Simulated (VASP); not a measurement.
Input of a VASP 6.6.1 run:

File INCAR:

```
PREC = Accurate
ENCUT = 600
EDIFF = 1E-6
ISMEAR = 0
SIGMA = 0.02
LREAL = F
LASPH = T
NELM = 120
ALGO = Normal
ISIF = 2
LWAVE = F
LCHARG = F
GGA = PE
NBANDS = 11
GGA_COMPAT = F
```

File KPOINTS:

```
regular mesh
0
Gamma
  16 16 16
```

File POSCAR:

```
SiC
1.0
    0.0000000000      1.9106665401      1.9106665401
    1.9106665401      0.0000000000      1.9106665401
    1.9106665401      1.9106665401      0.0000000000
Si C
1 1
Direct
    0.0000000000      0.0000000000      0.0000000000
    0.2500000000      0.2500000000      0.2500000000
```

Potentials or basis: VASP PAW PBE potentials, release 64 (Si, C).

Launch:

```console
$ cat potpaw_PBE.64/Si/POTCAR potpaw_PBE.64/C/POTCAR > POTCAR
$ mpirun -np 1 vasp_std > vasp.out
```

**Question.** Predict the band gap on the k mesh.

**Answer.** 0.88 eV (least direct gap 4.79 eV).

**Question.** Estimate the pressure.

**Answer.** 187.3 GPa.

Caveat: the cell stands under pressure. A k mesh can miss the band edges.

Timing: the PBE single point behind this (2 atoms in its input) took 19 s of wall time on one MPI rank of Intel Xeon 8481C. The host was shared with other jobs.
